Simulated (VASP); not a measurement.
# Ir (R-3m) in VASP: relaxation of cell and atoms with PBEsol

Aim: the relaxation of cell and atoms of Ir with PBEsol.

All numbers are computed with VASP 6.6.1; they aren't measurements. Logs are shortened: lines on timing, memory, paths and dates and some standing lists are left out, and cuts for length are marked.

### 1 The cell of the first run

The structure is trigonal, space group R-3m (No. 166). The conventional cell has a = 2.909 Å, b = 2.909 Å, c = 5.635 Å, α = 90.00°, β = 90.00°, γ = 120.00°. Ir (site symmetry -3m) has 12 Ir at 2.52 to 2.91 Å within 3.3 Å.

### 2 Relaxation of cell and atoms, PBEsol

INCAR

```
SYSTEM = Ir
  PREC = Accurate
  ENCUT = 500
  EDIFF = 1E-7
  ISMEAR = 0
  SIGMA = 0.1
  LREAL = .False.
  LASPH = .True.
  NELM = 120
  ALGO = Normal
  ISIF = 3
  LWAVE = .False.
  LCHARG = .False.
  GGA = PS
  IBRION = 2
  NSW = 90
  EDIFFG = -0.04
  GGA_COMPAT = .False.
  NELMIN = 4
```

KPOINTS

```
regular mesh
0
Gamma
  9 9 9
  0 0 0
```

POSCAR

```
Ir
1.0
    1.4546275081      0.8398295834      1.8784028890
   -1.4546275081      0.8398295834      1.8784028890
    0.0000000000     -1.6796591668      1.8784028890
Ir
1
Direct
    0.0000000000      0.0000000000      0.0000000000
```

Potentials or basis: VASP PAW PBE potentials, release 64 (Ir).

Started as:

```console
> cat potpaw_PBE.64/Ir/POTCAR > POTCAR
> mpirun -np 1 vasp_std > vasp.out
```

OUTCAR:

```text
SYSTEM = Ir
   PREC = Accurate
   ENCUT = 500
   EDIFF = 1E-7
   ISMEAR = 0
   LREAL = .False.
   LASPH = .True.
   NELM = 120
   ISIF = 3
   GGA = PS
   IBRION = 2
   NSW = 90
   EDIFFG = -0.04
   NELMIN = 4

 ion  position               nearest neighbor table
   1  0.000  0.000  0.000-

  LATTYP: Found a trigonal (rhomboedric) cell.
 ALAT       =     2.5198516484
 COS(alpha) =     0.3335253405

  Lattice vectors:

 A1 = (   1.4546275081,   0.8398295834,   1.8784028890)
 A2 = (  -1.4546275081,   0.8398295834,   1.8784028890)
 A3 = (   0.0000000000,  -1.6796591668,   1.8784028890)

Analysis of symmetry for initial positions (statically):
=====================================================================
 Subroutine PRICEL returns:
 Original cell was already a primitive cell.

 Routine SETGRP: Setting up the symmetry group for a
 trigonal (rhombohedral) supercell.

 Subroutine GETGRP returns: Found 12 space group operations
 (whereof 12 operations were pure point group operations)
 out of a pool of 12 trial point group operations.

The static configuration has the point symmetry D_3d.

Analysis of symmetry for dynamics (positions and initial velocities):
=====================================================================
 Subroutine PRICEL returns:
 Original cell was already a primitive cell.

 Routine SETGRP: Setting up the symmetry group for a
 trigonal (rhombohedral) supercell.

 Subroutine GETGRP returns: Found 12 space group operations
 (whereof 12 operations were pure point group operations)
 out of a pool of 12 trial point group operations.

The dynamic configuration has the point symmetry D_3d.

 Subroutine INISYM returns: Found 12 space group operations
 (whereof 12 operations are pure point group operations),
 and found     1 'primitive' translations

----------------------------------------------------------------------------------------

                                     Primitive cell

  volume of cell :      13.7684

  direct lattice vectors                    reciprocal lattice vectors
     1.454627508  0.839829583  1.878402889     0.343730610  0.198452960  0.177455718
    -1.454627508  0.839829583  1.878402889    -0.343730610  0.198452960  0.177455718
     0.000000000 -1.679659167  1.878402889     0.000000000 -0.396905920  0.177455718

  length of vectors
     2.519851648  2.519851648  2.519851648     0.434769871  0.434769871  0.434769871

  position of ions in fractional coordinates (direct lattice)
     0.000000000  0.000000000  0.000000000

  ion indices of the primitive-cell ions
   primitive index   ion index
                 1           1

----------------------------------------------------------------------------------------

 KPOINTS: regular mesh

Automatic generation of k-mesh.
 Grid dimensions read from file:
 generate k-points for:    9    9    9

 Generating k-lattice:

  Cartesian coordinates                     Fractional coordinates (reciprocal lattice)
     0.038192290  0.022050329  0.019717302     0.111111111  0.000000000  0.000000000
    -0.038192290  0.022050329  0.019717302     0.000000000  0.111111111  0.000000000
     0.000000000 -0.044100658  0.019717302     0.000000000  0.000000000  0.111111111

  Length of vectors
     0.048307763  0.048307763  0.048307763

  Shift w.r.t. Gamma in fractional coordinates (k-lattice)
     0.000000000  0.000000000  0.000000000

 Subroutine IBZKPT returns following result:
 ===========================================

 Found     85 irreducible k-points:

 Following reciprocal coordinates:
            Coordinates               Weight
  0.000000  0.000000  0.000000      1.000000
  0.111111 -0.000000  0.000000      6.000000
  0.222222  0.000000  0.000000      6.000000
  0.333333  0.000000  0.000000      6.000000
  0.444444  0.000000  0.000000      6.000000
  0.111111  0.111111  0.000000      6.000000
[... 16 lines left out ...]
 -0.333333  0.333333  0.000000      6.000000
  0.444444  0.444444  0.000000      6.000000
 [... further k-points ...]
   k-points           NKPTS =     85   k-points in BZ     NKDIM =     85   number of bands    NBANDS=      8
   number of dos      NEDOS =    301   number of ions     NIONS =      1
   total plane-waves  NPLWV =   5832
   dimension x,y,z NGX =    18 NGY =   18 NGZ =   18
   dimension x,y,z NGXF=    36 NGYF=   36 NGZF=   36
   ions per type =               1
   NGX,Y,Z   is equivalent  to a cutoff of  11.88, 11.88, 11.88 a.u.
   NGXF,Y,Z  is equivalent  to a cutoff of  23.75, 23.75, 23.75 a.u.
 SYSTEM =  Ir
   PREC   = accura    normal or accurate (medium, high low for compatibility)
   ISTART =      0    job   : 0-new  1-cont  2-samecut
   ICHARG =      2    charge: 1-file 2-atom 10-const
   ISPIN  =      1    spin polarized calculation?
   LNONCOLLINEAR =      F non collinear calculations
   LSORBIT =      F    spin-orbit coupling
   LASPH  =      T    aspherical Exc in radial PAW
   ENCUT  =  500.0 eV  36.75 Ry    6.06 a.u.   4.59  4.59  4.59*2*pi/ulx,y,z
   NELM   =    120;   NELMIN=  4; NELMDL= -5     # of ELM steps
   EDIFF  = 0.1E-06   stopping-criterion for ELM
   LREAL  =      F    real-space projection
   EDIFFG = -.4E-01   stopping-criterion for IOM
   NSW    =     90    number of steps for IOM
   IBRION =      2    ionic relax: 0-MD 1-quasi-New 2-CG
   NFREE  =      1    steps in history (QN), initial steepest desc. (CG)
   ISIF   =      3    stress and relaxation
   ISYM   =      2    0-nonsym 1-usesym 2-fastsym
   POTIM  = 0.5000    time-step for ionic-motion
   TEBEG  =    0.0;   TEEND  =   0.0 temperature during run
   PSTRESS=    0.0 pullay stress
   NELECT =       9.0000    total number of electrons
   NUPDOWN=      -1.0000    fix difference up-down
   EMIN   =  10.00;   EMAX   =-10.00  energy-range for DOS
   EFERMI =   0.00;   METHOD = LEGACY
   ISMEAR =     0;   SIGMA  =   0.10  broadening in eV -4-tet -1-fermi 0-gaus
   EFERMI_NEDOS =   21; number of points for ismear=-14 and -15
   IALGO  =     38    algorithm
   IMIX   =      4    mixing-type and parameters
     AMIX     =   0.40;   BMIX     =  1.00
     AMIX_MAG =   1.60;   BMIX_MAG =  1.00
  volume/ion in A,a.u.               =      13.77        92.91
  Fermi-wavevector in a.u.,A,eV,Ry     =   1.420784  2.684892 27.465084  2.018627
  Thomas-Fermi vector in A             =   2.541663
   LORBIT       =      0    0 simple, 1 ext, 2 COOP (PROOUT), +10 PAW based schemes
   GGA     = PS    functional components
   LHFCALC =     F    Hartree Fock is set to
   AEXX    =    0.0000 exact exchange contribution
   IVDW    =     0    specifies the selected vdW correction
   LEPSILON=     F    determine dielectric tensor
   LRPA    =     F    only Hartree local field effects (RPA)
 conjugate gradient relaxation of ions
 non-spin polarized calculation
 Gauss-broadening in eV      SIGMA  =   0.10
  energy-cutoff  :      500.00
  volume of cell :       13.77
 maximum number of plane-waves:       367
   NGX =  9   NGY =  9   NGZ =  9

--------------------------------------- Ionic step        1  -------------------------------------------

 number of electron       9.0000000 magnetization

 Free energy of the ion-electron system (eV)
  ---------------------------------------------------
  ext. energy  EPLUGINS =         0.00000000
  ---------------------------------------------------
  free energy    TOTEN  =        -8.93552591 eV

  energy without entropy =       -8.92680892  energy(sigma->0) =       -8.93116742

------------------------ aborting loop because EDIFF is reached ----------------------------------------

  FORCE on cell =-STRESS in cart. coord.  units (eV):
  Direction    XX          YY          ZZ          XY          YZ          ZX
  --------------------------------------------------------------------------------------
  -------------------------------------------------------------------------------------
  Total        0.0671184      0.0671184      9.2723038      0.0000000      0.0000000      0.0000000
  in kB        7.8103287      7.8103287   1078.9846698      0.0000000      0.0000000      0.0000000
  external PRESSURE =     364.8684424 kB  Pullay stress =       0.0000000 kB
[... 86 lines left out ...]
  FREE ENERGIE OF THE ION-ELECTRON SYSTEM (eV)
  ---------------------------------------------------
  free  energy   TOTEN  =        -9.4979160914 eV

  energy  without entropy=       -9.4941450313  energy(sigma->0) =       -9.49603056

 E-fermi :   9.6252     XC(G=0): -13.9186

 val. band max:        9.5460225679   @ k =   0.3333   0.0000   0.0000
 cond. band min:       9.6524280084   @ k =  -0.4444   0.4444   0.1111
 fundamental gap:      0.1064054404
 Fermi energy:         9.6252490900

 k-point     1 :       0.0000    0.0000    0.0000
  band No.  band energies     occupation
      1      -1.1451      2.00000
      2       5.7859      2.00000
      3       6.0815      2.00000
      4       6.0815      2.00000
      5       8.5667      2.00000
      6       8.5667      2.00000
      7      24.0874      0.00000
      8      29.0454      0.00000
[... 243 lines left out ...]
 k-point    24 :       0.4444    0.4444    0.0000
  band No.  band energies     occupation
      1       2.1865      2.00000
      2       2.7580      2.00000
      3      10.4344      0.00000
      4      10.6046      0.00000
      5      10.8074      0.00000
      6      10.8445      0.00000
      7      20.7392      0.00000
      8      21.4497      0.00000

 [... further k-points ...]

[... ionic steps 4 to 11 ...]

--------------------------------------- Ionic step       12  -------------------------------------------

 number of electron       8.9999999 magnetization

------------------------ aborting loop because EDIFF is reached ----------------------------------------
[... 65 lines left out ...]
--------------------------------------- Ionic step       14  -------------------------------------------

 number of electron       8.9999998 magnetization

 Free energy of the ion-electron system (eV)
  ---------------------------------------------------
  ext. energy  EPLUGINS =         0.00000000
  ---------------------------------------------------
  free energy    TOTEN  =        -9.84354288 eV

  energy without entropy =       -9.84121402  energy(sigma->0) =       -9.84237845

 E-fermi :  10.2741     XC(G=0): -14.1399

 val. band max:       10.1262855798   @ k =   0.3333   0.0000   0.0000
 cond. band min:      10.3102081174   @ k =  -0.3333  -0.4444   0.1111
 fundamental gap:      0.1839225375
 Fermi energy:        10.2741346547

 k-point     1 :       0.0000    0.0000    0.0000
  band No.  band energies     occupation
      1      -0.9028      2.00000
      2       6.4134      2.00000
      3       6.4134      2.00000
      4       6.4182      2.00000
      5       9.1459      2.00000
      6       9.1459      2.00000
      7      24.6734      0.00000
      8      30.2742      0.00000
[... 243 lines left out ...]
 k-point    24 :       0.4444    0.4444    0.0000
  band No.  band energies     occupation
      1       2.4112      2.00000
      2       3.0026      2.00000
      3      11.1642      0.00000
      4      11.2411      0.00000
      5      11.5461      0.00000
      6      11.5465      0.00000
      7      21.9119      0.00000
      8      22.5390      0.00000

 [... further k-points ...]

------------------------ aborting loop because EDIFF is reached ----------------------------------------

  FORCE on cell =-STRESS in cart. coord.  units (eV):
  Direction    XX          YY          ZZ          XY          YZ          ZX
  --------------------------------------------------------------------------------------
  -------------------------------------------------------------------------------------
  Total        0.0132812      0.0132812      0.0245874     -0.0000000     -0.0000000      0.0000000
  in kB        1.5136063      1.5136063      2.8021319     -0.0000000     -0.0000000      0.0000000
  external PRESSURE =       1.9431148 kB  Pullay stress =       0.0000000 kB
[... 16 lines left out ...]
  FREE ENERGIE OF THE ION-ELECTRON SYSTEM (eV)
  ---------------------------------------------------
  free  energy   TOTEN  =        -9.8435428820 eV

  energy  without entropy=       -9.8412140191  energy(sigma->0) =       -9.84237845

 reached required accuracy - stopping structural energy minimisation
```

Run time: 65 s. Hardware: 1 thread of Intel Xeon (Emerald Rapids), shared host; peak memory 0.13 GiB.

What came out:

```yaml
Free_energy: -9.8435 eV
Relaxed_volume: 14.06 Å³/atom
Relaxed_cell: a = 2.709 Å, b = 2.709 Å, c = 2.709 Å, α = 60.01°, β = 60.01°, γ = 60.01°
Space_group_after_relaxing_to_0.1_Å: Fm-3m (No. 225)
Pressure_after_relaxing: 0.2 GPa
Band_gap_on_the_k_mesh: zero (an odd number of electrons rules out a gap without spin polarisation)
```

Final structure:
```
Ir
1.0
     1.35465    0.78211    2.21151
    -1.35465    0.78211    2.21151
     0.00000   -1.56422    2.21151
Ir
1
Cartesian
  0.0000 0.0000 0.0000
```

Levels at points of the mesh, in eV from the Fermi level:
```
           k point  band 1  band 2  band 3  band 4  band 5  band 6  band 7  band 8
(0.00, 0.00, 0.00)  -11.18   -3.86   -3.86   -3.86   -1.13   -1.13   14.40   20.00
```

Caveat: the PAW data sets were made with another functional, which shifts forces and pressure a little; spin-orbit coupling is left out, which moves the levels of the heavy elements.

The gap in the log of VASP goes by the Fermi energy; the results here count the filled bands.